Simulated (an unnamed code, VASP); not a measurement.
## F in VASP and in the unnamed code

```
F
1.0
     1.62748   -3.08826    0.00000
     1.62748    3.08826    0.00000
     0.00000    0.00000    3.25517
F
2
Direct
  0.25000 0.75000 0.42506
  0.75000 0.25000 0.57494
```

Alike in both runs: functional PBE; dispersion D3(BJ); k mesh 10 × 10 × 6; occupations gaussian, width 0.1 eV; no spin polarisation.

The unnamed code relaxed the structure, and its values are those at the end. VASP's run is a single point on that final structure, the one shown.

|  | VASP | unnamed code |
| --- | --- | --- |
| version | VASP 6.6.1 | unnamed code |
| potentials or method | VASP PAW PBE potentials, release 64 (F) | scalar-relativistic, plane waves, PAW |
| plane-wave cutoff (eV) | 520 | 420 |
| valence electrons in the cell | 14 | 14 |

|  | VASP | unnamed code | unnamed code less VASP |
| --- | --- | --- | --- |
| gap on the k mesh at the Fermi level (eV) | none | none | - |
| pressure (GPa) | -0.2 | 0.2 | +0.43 |
| rms of the force components (eV/Å) | 0.001 | 0.008 | +0.0062 |

A gap of «none» marks a metal or a gap that the smearing closes.

Time and hardware:

- unnamed code: 122 s of wall time on 1 thread of an Arm Neoverse V1, started by `dft run input.yaml --threads 1 --pin off --max-ram 2560MiB --backend cpu --events-out ev --progress --plain --runs-dir out`.

Each time is that of a single run on a host shared with other jobs, which can slow it. The unnamed code's time covers its whole relaxation, of 67 steps. The unnamed code was a development build.
